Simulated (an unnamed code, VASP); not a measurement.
Pb: VASP beside the unnamed code

```
Pb
1.0
     0.00000    2.51739    2.51739
     2.51739    0.00000    2.51739
     2.51739    2.51739    0.00000
Pb
1
Direct
  0.00000 0.00000 0.00000
```

Alike in both runs: functional PBE; k mesh 8 × 8 × 8; occupations gaussian, width 0.1 eV; no spin polarisation.

The unnamed code relaxed the structure, and its values are those at the end. VASP's run is a single point on that final structure, the one shown.

```csv
,VASP,unnamed code
version,VASP 6.6.1,unnamed code
potentials or method,"VASP PAW PBE potentials, release 64 (Pb_d)","scalar-relativistic, plane waves, PAW"
plane-wave cutoff (eV),520,420
valence electrons in the cell,14,14
```

The unnamed code gave:

- gap on the k mesh at the Fermi level (eV): none
- pressure (GPa): 0.2

Problem. Estimate VASP's values.

Solution. gap on the k mesh at the Fermi level (eV): none; pressure (GPa): 0.1.

A gap of «none» marks a metal or a gap that the smearing closes. The functional is the same, so the differences come from potentials, cutoffs and numerics.

Spin-orbit coupling is off throughout.

Cost of the runs:

|  | VASP | unnamed code |
| --- | --- | --- |
| wall time | not given | 12 s |
| run on | 1 core | 1 thread |
| processor | Intel Xeon Platinum 8259CL (Skylake/Cascade Lake) | Arm Neoverse N1 |
| launch command | `mpirun -np 1 vasp_std > vasp.out` | `dft run input.yaml --threads 1 --pin off --max-ram 1331MiB --backend cpu --events-out ev --progress --plain --runs-dir out` |

Each run was timed once on a shared host, so it is rough. The unnamed code's time covers its whole relaxation, of 11 steps. The unnamed code was a development build. These times show the scale of the cost.
